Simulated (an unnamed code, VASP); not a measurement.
**Two plane-wave programs on NbCd3**

```
Cd Nb
1.0
     4.21500    0.00000    0.00000
     0.00000    4.21500    0.00000
     0.00000    0.00000    4.21500
Cd Nb
3 1
Cartesian
  2.1075 2.1075 0.0000
  2.1075 0.0000 2.1075
  0.0000 2.1075 2.1075
  0.0000 0.0000 0.0000
```

Alike in both runs: task single point; functional PBEsol; k mesh 6 × 6 × 6; occupations fermi-dirac, width 0.05 eV; no spin polarisation.

|  | VASP | unnamed code |
| --- | --- | --- |
| version | VASP 6.6.1 | unnamed code |
| potentials or method | VASP PAW PBE potentials, release 64 (Cd, Nb_sv) | unnamed-code PAW |
| plane-wave cutoff (eV) | 520 | 420 |
| valence electrons in the cell | 49 | 73 |

```tsv
	VASP	unnamed code	unnamed code less VASP
gap on the k mesh at the Fermi level (eV)	none	none	-
pressure (GPa)	1.9	1.4	-0.53
```

VASP's potentials were made for PBE, not for PBEsol. A gap of «none» marks a metal or a gap that the smearing closes. The functional is the same, so the differences come from potentials, cutoffs and numerics. VASP's potentials hold 49 valence electrons a cell and the unnamed code's 73, so a difference there can come from the potentials and not from the codes.

How long it took:

|  | VASP | unnamed code |
| --- | --- | --- |
| wall time | not given | 2.5 s |
| run on | 1 core | 2 threads |
| processor | Intel Xeon Platinum 8488C (Sapphire Rapids) | Intel Xeon Platinum 8375C (Ice Lake) |
| launch command | `mpirun -np 1 vasp_std > vasp.out` | `dft run input.yaml --threads 2 --pin off --max-ram 5632MiB --backend cpu --events-out ev --progress --plain --runs-dir out` |

Each time is that of a single run on a host shared with other jobs, which can slow it. A run may also have computed things that aren't shown. The unnamed code was a development build. These times show the scale of the cost.
